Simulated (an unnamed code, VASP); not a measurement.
Al in VASP and in the unnamed code

```xyz
4
Lattice="2.9793 0.0000 0.0000 -1.4897 2.5802 0.0000 0.0000 0.0000 8.3110" Properties=species:S:1:pos:R:3 pbc="T T T"
Al    0.0000    0.0000    0.0000
Al    0.0000    1.7201    2.0778
Al    0.0000    0.0000    4.1555
Al    1.4897    0.8601    6.2333
```

Alike in both runs: task single point; functional r2SCAN; k mesh 24 × 24 × 6; occupations gaussian, width 0.15 eV; no spin polarisation.

```csv
,VASP,unnamed code
version,VASP 6.6.1,unnamed code
potentials or method,"VASP PAW PBE potentials, release 64 (Al)","scalar-relativistic, plane waves, PAW"
plane-wave cutoff (eV),520,500
valence electrons in the cell,12,12
```

|  | VASP | unnamed code | unnamed code less VASP |
| --- | --- | --- | --- |
| gap on the k mesh at the Fermi level (eV) | none | none | - |
| pressure (GPa) | 2.5 | 2.8 | +0.32 |
| traceless stress, the component that is largest in VASP (GPa) | 9.08 | 9.12 | +0.039 |

VASP's potentials were made for PBE, not for r2SCAN. A gap of «none» marks a metal or a gap that the smearing closes.

Cost of the runs:

|  | VASP | unnamed code |
| --- | --- | --- |
| wall time | not given | 22 s |
| run on | 1 core | 1 thread |
| processor | Intel Xeon 8259CL | Arm Neoverse V2 |
| launch command | `mpirun -np 1 vasp_std > vasp.out` | `dft run input.yaml --threads 1 --pin off --max-ram 2560MiB --backend cpu --events-out ev --progress --plain --runs-dir out` |

Each run was timed once on a host shared with other jobs, which can slow it. A time includes anything else that the run computed. The unnamed code was a development build. These times show the scale of the cost.
